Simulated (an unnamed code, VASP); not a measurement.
**AlN in VASP and in the unnamed code**

```xyz
8
Lattice="2.8784 1.6618 2.3501 -2.8784 1.6618 2.3501 0.0000 -3.3237 2.3501" Properties=species:S:1:pos:R:3 pbc="T T T"
Al    1.4392   -0.8309    4.4949
Al    0.0000    1.6618    4.4949
Al   -1.4392   -0.8309    4.4949
Al    0.0000    0.0000    2.1448
N    -1.4392    0.8309    3.3198
N     0.0000   -1.6619    3.3198
N     1.4392    0.8309    3.3198
N     0.0000    0.0000   -1.3804
```

Alike in both runs: functional PBE; k mesh 6 × 6 × 6; occupations gaussian, width 0.1 eV; no spin polarisation.

The unnamed code relaxed the structure, and its values are those at the end. VASP's run is a single point on that final structure, the one shown.

|  | VASP | unnamed code |
| --- | --- | --- |
| version | VASP 6.6.1 | unnamed code |
| potentials or method | VASP PAW PBE potentials, release 64 (Al, N) | scalar-relativistic, plane waves, PAW |
| plane-wave cutoff (eV) | 520 | 420 |
| valence electrons in the cell | 32 | 32 |

VASP gave:

| Property | Result |
| --- | --- |
| gap on the k mesh at the Fermi level (eV) | 4.41 |
| least direct gap on the mesh (eV) | 4.41 |
| pressure (GPa) | -0.3 |

Question: Which values does the unnamed code return?

Answer: gap on the k mesh at the Fermi level (eV): 4.43; least direct gap on the mesh (eV): 4.43; pressure (GPa): 0.0.

The functional is the same, so the differences come from potentials, cutoffs and numerics.

Time and hardware:

- unnamed code: 237 s of wall time on 1 thread of an Intel Xeon Platinum 8259CL (Skylake/Cascade Lake), started by `dft run input.yaml --threads 1 --pin off --max-ram 2560MiB --backend cpu --events-out ev --progress --plain --runs-dir out`.

Each time is that of a single run on a shared host, so it is rough. The unnamed code's time covers its whole relaxation, of 32 steps. The unnamed code was a development build. These times show the scale of the cost.
